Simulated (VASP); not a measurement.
Input of a VASP 6.6.1 run:

Contents of INCAR:

```
PREC = Accurate
ENCUT = 520
EDIFF = 1E-6
ISMEAR = 0
SIGMA = 0.01
LREAL = False
LASPH = True
NELM = 100
ALGO = Normal
ISIF = 2
LWAVE = False
LCHARG = False
GGA = PE
IVDW = 12
NBANDS = 20
```

The input KPOINTS:

```
Automatic mesh
0
Gamma
  12 12 12
```

POSCAR

```
WSO
1.0
    1.4941213518      0.8626313646      5.6054177167
   -1.4941213518      0.8626313646      5.6054177167
    0.0000000000     -1.7252627293      5.6054177167
W S O
1 1 1
Direct
   -0.0096719637     -0.0096719637     -0.0096719637
    0.7541936027      0.7541936027      0.7541936027
    0.5867783611      0.5867783611      0.5867783611
```

Potentials or basis: VASP PAW PBE potentials, release 64 (W_sv, S, O).

The run is started by

```console
$ cat potpaw_PBE.64/W_sv/POTCAR potpaw_PBE.64/S/POTCAR potpaw_PBE.64/O/POTCAR > POTCAR
$ mpirun -np 1 vasp_std > vasp.out
```

Task: Estimate the largest force.

Result: 0.157 eV/Å.

Task: Predict the pressure.

Result: -0.3 GPa.

Task: Predict the dispersion energy per atom.

Result: -0.333 eV.

Stress tensor (GPa, compression positive):
```
-0.25  0.00  0.00
 0.00 -0.25  0.00
 0.00  0.00 -0.47
```

Run time: the PBE+D3(BJ) single point behind this (3 atoms in its input) took 3.4 min of wall time on one MPI rank of Intel Xeon 6975P-C (Granite Rapids). The host was shared with other jobs.
